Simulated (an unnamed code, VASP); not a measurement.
One calculation of ScBe3, two programs

```
Sc Be
1.0
    -1.67825    1.67825    3.74882
     1.67825   -1.67825    3.74882
     1.67825    1.67825   -3.74882
Sc Be
1 3
Direct
  0.00000 0.00000 0.00000
  0.50000 0.50000 0.00000
  0.25000 0.75000 0.50000
  0.75000 0.25000 0.50000
```

Alike in both runs: task relaxation of cell and atoms; functional r2SCAN; k mesh 8 × 8 × 8; occupations gaussian, width 0.1 eV; no spin polarisation.

```csv
,VASP,unnamed code
version,VASP 6.6.1,unnamed code
potentials or method,"VASP PAW PBE potentials, release 64 (Sc_sv, Be)","scalar-relativistic, plane waves, PAW"
plane-wave cutoff (eV),600,500
valence electrons in the cell,17,17
```

The unnamed code gave:

```
gap on the k mesh at the Fermi level, each at its own relaxed structure (eV)  : none
relaxed volume (Å³/atom)                                                      : 11.60
relaxed length of the cell vector where the two differ most in proportion (Å) : 4.035
```

Problem. Which values does VASP return?

Solution. gap on the k mesh at the Fermi level, each at its own relaxed structure (eV): none; relaxed volume (Å³/atom): 11.61; relaxed length of the cell vector where the two differ most in proportion (Å): 4.030.

VASP's potentials were made for PBE, not for r2SCAN. A gap of «none» marks a metal or a gap that the smearing closes.

Run times:

- unnamed code: 56 s of wall time on 1 thread of an Arm Neoverse V2, started by `dft run input.yaml --threads 1 --pin off --max-ram 2560MiB --backend cpu --events-out ev --progress --plain --runs-dir out`.

Each time is that of a single run on a host shared with other jobs, which can slow it. The unnamed code's time covers its whole relaxation, of 9 steps. The unnamed code was a development build. These times show the scale of the cost.
